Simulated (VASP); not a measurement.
The system is Na2IBr.

```
CELL_PARAMETERS angstrom
2.19624 1.26800 7.16364
-2.19624 1.26800 7.16364
0.00000 -2.53600 7.16364
ATOMIC_POSITIONS crystal
Br 0.00000 0.00000 0.00000
I 0.50000 0.50000 0.50000
Na 0.25626 0.25626 0.25626
Na 0.74374 0.74374 0.74374
```

Base run:

| Property | Result |
| --- | --- |
| Program | VASP 6.6.1 |
| Functional | PBE |
| Potentials or basis | VASP PAW PBE potentials, release 64 (Br, I, Na_pv) |
| Cutoff | 500 eV |
| k mesh | 4 × 4 × 4 |
| Occupations | gaussian, width 0.01 eV |
| Spin | no spin polarisation |

Its results: band gap on the k mesh 3.32 eV; pressure 0.7 GPa; largest force 0.009 eV/Å.

Q: The run is repeated on the same cell with these changes: functional from PBE to LDA; potentials or basis from VASP PAW PBE potentials, release 64 (Br, I, Na_pv) to VASP PAW LDA potentials, release 64 (Br, I, Na_pv). What comes out?

A: Band gap on the k mesh 3.00 eV; pressure -1.6 GPa; largest force 0.010 eV/Å.

Caveats: spin-orbit coupling is left out, which moves the levels of the heavy elements.

Wall time of the runs with 4 atoms in the input: PBE single point, 61 s; LDA single point, 72 s. They ran on one MPI rank of Intel Xeon 8481C. Launch command: `mpirun -np 1 vasp_std > vasp.out`. Each time covers all that its run computed. The hosts were shared, so the times are rough.
